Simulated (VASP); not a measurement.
Set up this calculation in VASP 6.6.1, as the native input.

| Quantity | Value |
| --- | --- |
| Task | single point |
| Functional | LDA |
| Potentials or basis | VASP PAW LDA potentials, release 64 (Cu, Zn) |
| Cutoff | 520 eV |
| k mesh | 13 × 13 × 1 |
| Occupations | fermi-dirac, width 0.1 eV |
| Spin | no spin polarisation |
| Dipole correction | yes |
| Further INCAR settings | ALGO = Normal; EDIFF = 1e-06; NBANDS = 36 |

The structure of ZnCu4 lies in POSCAR:

```
ZnCu4
1.0
    2.4876687211      0.0000000000      0.0000000000
    0.0000000000      2.4876687211      0.0000000000
    0.0000000000      0.0000000000     23.0362000000
Cu Zn
4 1
Direct
    0.0000000000      0.0000000000      0.3493743142
    0.5000000000      0.5000000000      0.4233152411
    0.5000000000      0.5000000000      0.5766847585
    0.0000000000      0.0000000000      0.6506256868
    0.0000000000      0.0000000000      0.4999999994
```

These files were run (other wordings do the same):

INCAR

```
PREC = Accurate
ENCUT = 520
EDIFF = 1E-6
ISMEAR = -1
SIGMA = 0.1
LREAL = False
LASPH = True
NELM = 100
ALGO = Normal
ISIF = 2
LWAVE = False
LCHARG = True
LDIPOL = True
IDIPOL = 3
DIPOL = 0.5 0.5 0.500
LELF = True
LVHAR = True
LVACPOTAV = True
NBANDS = 36
```

KPOINTS

```
regular mesh
0
Gamma
  13 13 1
```

Potentials or basis: VASP PAW LDA potentials, release 64 (Cu, Zn).

Command:

```bash
$ cat potpaw_LDA.64/Cu/POTCAR potpaw_LDA.64/Zn/POTCAR > POTCAR
$ mpirun -np 1 vasp_std > vasp.out
```

It gave:

| Quantity | Value |
| --- | --- |
| Largest force | 0.334 eV/Å |
| Band gap on the k mesh | zero (bands 28 and 29 overlap by 4.63 eV) |

Wall time 4.8 min on 1 thread of Oxide Virtual Turin-like Processor, with other jobs on the host, peak memory 0.25 GiB.
